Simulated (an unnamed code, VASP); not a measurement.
V: VASP beside the unnamed code

The input INCAR:

```
SYSTEM = V
  PREC = Accurate
  ENCUT = 520
  EDIFF = 1E-6
  ISMEAR = -1
  SIGMA = 0.1
  LREAL = .False.
  LASPH = .True.
  NELM = 100
  ALGO = Normal
  ISIF = 2
  LWAVE = .False.
  LCHARG = .False.
  GGA = RE
  NBANDS = 34
```

File KPOINTS:

```
Automatic mesh
0
Gamma
  15 15 4
  0 0 0
```

File POSCAR:

```
V
1.0
    2.5774196625      0.0000000000      0.0000000000
   -1.2887098313      2.2321109040      0.0000000000
    0.0000000000      0.0000000000      9.0299100790
V
4
Direct
    1.0000000000      1.0000000000      0.0000000000
    1.0000000000      1.0000000000      0.5000000000
    0.3333333333      0.6666666667      0.2500000000
    0.6666666667      0.3333333333      0.7500000000
```

Input for the unnamed code:

```yaml
crystal:
  lattice:
    - [2.5774196625, 0.0, 0.0]
    - [-1.2887098313, 2.232110904, 0.0]
    - [0.0, 0.0, 9.029910079]
  atoms:
    - { symbol: V, position: [1.0, 1.0, 0.0] }
    - { symbol: V, position: [1.0, 1.0, 0.5] }
    - { symbol: V, position: [0.3333333333, 0.6666666667, 0.25] }
    - { symbol: V, position: [0.6666666667, 0.3333333333, 0.75] }
hamiltonian:
  xc: revpbe
  pseudopotentials:
    kind: paw
    paw:
      V: "pseudopotentials/V.paw"
basis:
  ecutwfc: 420
  fft_grid_basis: typed
kpoints:
  mp_grid: { grid: [15, 15, 4], shift: [0, 0, 0] }
magnetization:
  spin_polarized: false
scf:
  occupations: { method: fermi_dirac, width: 0.1 }
  lower_state_search: "off"
output:
  stress: true
```

Alike in both runs: task single point; functional revPBE; k mesh 15 × 15 × 4; occupations fermi-dirac, width 0.1 eV; no spin polarisation.

|  | VASP | unnamed code |
| --- | --- | --- |
| version | VASP 6.6.1 | unnamed code |
| potentials or method | VASP PAW PBE potentials, release 64 (V_sv) | plane waves (420 eV) with PAW, scalar-relativistic |
| plane-wave cutoff (eV) | 520 | 420 |
| valence electrons in the cell | 52 | 52 |

|  | VASP | unnamed code | unnamed code less VASP |
| --- | --- | --- | --- |
| pressure (GPa) | 16.6 | 16.3 | -0.30 |
| traceless stress, the component that is largest in VASP (GPa) | 0.34 | 0.32 | -0.019 |

VASP's potentials were made for PBE, not for revPBE.

How long it took:

- unnamed code: 4.2 s of wall time on 2 threads of an Arm Neoverse V1.

Each run was timed once on a host shared with other jobs, which can slow it. A time includes anything else that the run computed. The unnamed code was a development build.
